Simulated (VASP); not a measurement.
A run of VASP 6.6.1 is set up as follows.

INCAR

```
  PREC = Accurate
  ENCUT = 600
  EDIFF = 1E-6
  ISMEAR = 0
  SIGMA = 0.02
  LREAL = F
  LASPH = T
  NELM = 120
  ALGO = Normal
  ISIF = 2
  LWAVE = F
  LCHARG = T
  GGA = PE
  LELF = T
  LVHAR = T
  NBANDS = 28
  GGA_COMPAT = F
```

File KPOINTS:

```
regular mesh
0
Gamma
  8 8 8
```

POSCAR

```
SrTiO3
1.0
    3.9365171026      0.0000000000      0.0000000000
    0.0000000000      3.9365171026      0.0000000000
    0.0000000000      0.0000000000      3.9365171026
Sr Ti O
1 1 3
Direct
    0.0000000000      0.0000000000      0.0000000000
    0.5000000000      0.5000000000      0.5000000000
    0.5000000000      0.5000000000      0.0000000000
    0.0000000000      0.5000000000      0.5000000000
    0.5000000000      0.0000000000      0.5000000000
```

Potentials or basis: VASP PAW PBE potentials, release 64 (Sr_sv, Ti_sv, O).

The run is started by

```sh
$ cat potpaw_PBE.64/Sr_sv/POTCAR potpaw_PBE.64/Ti_sv/POTCAR potpaw_PBE.64/O/POTCAR > POTCAR
$ mpirun -np 1 vasp_std > vasp.out
```

**Question.** Predict the band gap on the k mesh.

**Answer.** 1.81 eV (least direct gap 2.18 eV).

**Question.** Estimate the pressure.

**Answer.** 0.4 GPa.

A k mesh can miss the band edges.

Run time: the PBE single point behind this (5 atoms in its input) took 2.4 min (wall time) on one MPI rank of Intel Xeon 8481C. The host was shared, so the time is rough.
